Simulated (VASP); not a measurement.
## BN: single point with HSE06

The system is BN.

```
B N
1.0
     2.54340    0.00000    0.00000
    -1.27170    2.20265    0.00000
     0.00000    0.00000    4.20699
B N
2 2
Cartesian
  1.2717 0.7342 0.0007
  0.0000 1.4684 2.1042
  1.2717 0.7342 1.5770
  0.0000 1.4684 3.6805
```

| Item | Value |
| --- | --- |
| Program | VASP 6.6.1 |
| Task | single point |
| Functional | HSE06 |
| Potentials or basis | VASP PAW PBE potentials, release 64 (B, N) |
| Cutoff | 520 eV |
| k mesh | 6 × 6 × 4 |
| Occupations | fermi-dirac, width 0.02 eV |
| Spin | no spin polarisation |
| Dipole correction | no |
| Grid for exact exchange (PRECFOCK) | Normal |
| Further INCAR settings | ALGO = Normal; EDIFF = 1e-07; NBANDS = 16 |
| Share of exact exchange | 0.25 |
| Screening parameter | 0.2079 1/Å |

The pressure is -3.7 GPa and the band gap on the k mesh is 6.52 eV (least direct gap 9.96 eV).

Forces in eV/Å, atoms in the order of the input:
```
B    0.000  0.000 -0.003
B    0.000  0.000 -0.003
N    0.000  0.000  0.003
N    0.000  0.000  0.003
```

Stress tensor (GPa, compression positive):
```
-3.45  0.00  0.00
 0.00 -3.45  0.00
 0.00  0.00 -4.16
```

Levels at points of the mesh, in eV from the valence-band top:
| k point | band 5 | band 6 | band 7 | band 8 | band 9 | band 10 | band 11 | band 12 |
| --- | --- | --- | --- | --- | --- | --- | --- | --- |
| (0.00, 0.00, 0.00) | -2.30 | -0.26 | 0.00 | 0.00 | 10.09 | 10.09 | 10.34 | 11.25 |
| (0.50, 0.00, 0.00) | -7.53 | -5.41 | -4.71 | -2.30 | 8.16 | 9.51 | 12.44 | 13.27 |
| (0.00, 0.00, 0.50) | -1.27 | -1.27 | -1.27 | -1.27 | 11.23 | 11.23 | 11.74 | 11.74 |
| (0.50, 0.00, 0.50) | -4.09 | -4.09 | -3.87 | -3.87 | 8.07 | 8.07 | 11.69 | 11.69 |

It took 6.5 min on 1 thread of Intel(R) Xeon(R) 6975P-C (Granite Rapids), on a shared host, peak memory 0.24 GiB.

Caveat: the k points lie up to 0.48 Å⁻¹ apart; the PAW data sets were made with another functional, which shifts forces and pressure a little. A k mesh can miss the band edges.
